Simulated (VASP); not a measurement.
Set up this calculation in VASP 6.6.1, as the native input.

```yaml
Task: single point
Functional: r2SCAN
Potentials_or_basis: VASP PAW PBE potentials, release 64 (Ti_sv, O)
Cutoff: 520 eV
k_mesh: 8 × 8 × 8
Occupations: gaussian, width 0.05 eV
Spin: no spin polarisation
Dipole_correction: no
Further_INCAR_settings: ALGO = Normal; EDIFF = 1e-06; NBANDS = 33
```

TiO2:

```
Ti O
1.0
    -1.88897    1.88897    4.79140
     1.88897   -1.88897    4.79140
     1.88897    1.88897   -4.79140
Ti O
2 4
Cartesian
  0.1000 0.0000 0.0000
  -0.1000 1.8890 2.3957
  0.0058 0.0000 1.9866
  0.0065 1.8890 4.3823
  -0.0058 1.8890 0.4091
  -0.0065 0.0000 7.5962
```

This cell differs from its parent crystal: atoms displaced along a vibrational mode.

These files were run (other wordings do the same):

POSCAR

```
TiO2
1.0
   -1.8889722131      1.8889722131      4.7913989082
    1.8889722131     -1.8889722131      4.7913989082
    1.8889722131      1.8889722131     -4.7913989082
Ti O
2 4
Direct
    0.0000000000      0.0264694206      0.0264694206
    0.7500000000      0.2235305794      0.4735305794
    0.2073045411      0.2088463724      0.0015418313
    0.9573045411      0.4590323226      0.5017277815
    0.5426954589      0.0411536276      0.4984581687
    0.7926954589      0.7909676774     -0.0017277815
```

INCAR.step1

```
PREC = Accurate
ENCUT = 520
ISMEAR = 0
SIGMA = 0.05
LREAL = F
LASPH = T
NELM = 80
NBANDS = 33
GGA = PE
ALGO = Normal
EDIFF = 1E-4
LWAVE = T
LCHARG = F
```

INCAR.step2

```
PREC = Accurate
ENCUT = 520
EDIFF = 1E-6
ISMEAR = 0
SIGMA = 0.05
LREAL = F
LASPH = T
NELM = 80
ALGO = Normal
ISIF = 2
LWAVE = F
LCHARG = F
METAGGA = R2SCAN
LMIXTAU = T
NBANDS = 33
ISTART = 1
```

KPOINTS

```
Automatic mesh
0
Gamma
  8 8 8
```

Potentials or basis: VASP PAW PBE potentials, release 64 (Ti_sv, O).

Command:

```bash
$ cat potpaw_PBE.64/Ti_sv/POTCAR potpaw_PBE.64/O/POTCAR > POTCAR
$ cp INCAR.step1 INCAR
$ mpirun -np 1 vasp_std > vasp.out
$ cp INCAR.step2 INCAR
$ mpirun -np 1 vasp_std > vasp.out
```

It gave:

- Pressure: 2.3 GPa
- Largest force: 0.673 eV/Å
- Band gap on the k mesh: 2.70 eV (least direct gap 3.03 eV)

Caveat: the cell differs from its parent crystal (atoms displaced along a vibrational mode); the PAW data sets were made with another functional, which shifts forces and pressure a little.

It took 29 min on 1 thread of Intel(R) Xeon(R) Platinum 8488C (Sapphire Rapids), on a shared host, peak memory 0.46 GiB.
